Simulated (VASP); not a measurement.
A run of VASP 6.6.1:

Contents of INCAR:

```
ALGO = Normal ; EDIFF = 1E-6
ENCUT = 600 ; GGA_COMPAT = F
ISIF = 2 ; ISMEAR = 0
LASPH = T ; LCHARG = F
LREAL = F ; LWAVE = F
NBANDS = 20 ; NELM = 120
PREC = Accurate ; SIGMA = 0.01
```

The input KPOINTS:

```
k-points
0
Gamma
  7 7 7
```

Contents of POSCAR:

```
Al2O3
1.0
    1.4753971187      0.8518205520      5.6689502668
   -1.4753971187      0.8518205520      5.6689502668
    0.0000000000     -1.7036411041      5.6689502668
Al O
2 3
Direct
    0.8070600000      0.8070600000      0.8070600000
    0.3067400000      0.3067400000      0.3067400000
    0.9718300000      0.9718300000      0.9718300000
    0.4178800000      0.4178800000      0.4178800000
    0.1934900000      0.1934900000      0.1934900000
```

Potentials or basis: VASP PAW LDA potentials, release 64 (Al, O).

Command:

```bash
$ cat potpaw_LDA.64/Al/POTCAR potpaw_LDA.64/O/POTCAR > POTCAR
$ mpirun -np 1 vasp_std > vasp.out
```

Hardware: 1 thread of Intel Xeon 8259CL, with other jobs on the host.

Problem. Estimate the wall time of this run.

Solution. Run time: 3.9 min on 1 thread of Intel Xeon 8259CL (shared host), peak memory 0.25 GiB. Counts: scf iterations 13, k points 44.
